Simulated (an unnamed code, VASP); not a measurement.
## One calculation of Ge, two programs

INCAR

```
  ALGO = Normal
  DIPOL = 0.5 0.5 0.377
  EDIFF = 1E-6
  ENCUT = 520
  GGA = PE
  IDIPOL = 3
  ISIF = 2
  ISMEAR = 0
  IVDW = 12
  LASPH = T
  LCHARG = T
  LDIPOL = T
  LELF = T
  LREAL = F
  LVACPOTAV = T
  LVHAR = T
  LWAVE = F
  NBANDS = 36
  NELM = 80
  PREC = Accurate
  SIGMA = 0.1
```

The input KPOINTS:

```
k-points
0
Gamma
  9 9 1
```

The input POSCAR:

```
Ge
1.0
    4.0226895311      0.0000000000      0.0000000000
   -2.0113447656      3.4837513255      0.0000000000
    0.0000000000      0.0000000000     18.8685220517
Ge
4
Direct
    0.3333333333      0.6666666667      0.2747571332
    0.6666666667      0.3333333333      0.2384924472
    0.0000000000      1.4444444444      0.5150653573
    0.3333333333      1.1111111111      0.4788006714
```

Input for the unnamed code:

```yaml
crystal:
  lattice:
    - [4.0226895311, 0.0, 0.0]
    - [-2.0113447656, 3.4837513255, 0.0]
    - [0.0, 0.0, 18.8685220517]
  atoms:
    - { symbol: Ge, position: [0.3333333333, 0.6666666667, 0.2747571332] }
    - { symbol: Ge, position: [0.6666666667, 0.3333333333, 0.2384924472] }
    - { symbol: Ge, position: [0.0, 1.4444444444, 0.5150653573] }
    - { symbol: Ge, position: [0.3333333333, 1.1111111111, 0.4788006714] }
basis:
  ecutwfc: 420
kpoints:
  mp_grid: { grid: [9, 9, 1] }
hamiltonian:
  xc: pbe
  pseudopotentials: { kind: paw, paw: { folder: soft_1 } }
  dispersion: d3bj
scf:
  occupations: { method: gaussian, width: 0.1 }
output:
  forces: true
  eigenvalues: true
efield:
  axis: 3
  dipole_correction: true
  ramp_width: 0.04
```

Alike in both runs: task single point; functional PBE; dispersion D3(BJ); k mesh 9 × 9 × 1; occupations gaussian, width 0.1 eV; no spin polarisation.

```csv
,VASP,unnamed code
version,VASP 6.6.1,unnamed code
potentials or method,"VASP PAW PBE potentials, release 64 (Ge_d)","scalar-relativistic, plane waves, PAW"
plane-wave cutoff (eV),520,420
valence electrons in the cell,56,56
```

|  | VASP | unnamed code | unnamed code less VASP |
| --- | --- | --- | --- |
| gap on the k mesh at the Fermi level (eV) | 0.47 | 0.47 | 0.000 |
| least direct gap on the mesh (eV) | 0.47 | 0.47 | 0.000 |
| rms of the force components (eV/Å) | 0.058 | 0.058 | +0.0003 |

Atom by atom the forces differ by 0.001 eV/Å (rms over components).

How long it took:

|  | unnamed code | VASP |
| --- | --- | --- |
| wall time | 37 s | not given |
| run on | 1 thread | 1 core |
| processor | Arm Neoverse V1 | Intel Xeon Platinum 8488C (Sapphire Rapids) |
| launch command | `dft run input.yaml --threads 1 --pin off --max-ram 3072MiB --backend cpu --events-out ev --progress --plain --runs-dir out` | `mpirun -np 1 vasp_std > vasp.out` |

Each time is that of a single run on a shared host, so it is rough. A run may also have computed things that aren't shown. The unnamed code was a development build. These times show the scale of the cost.
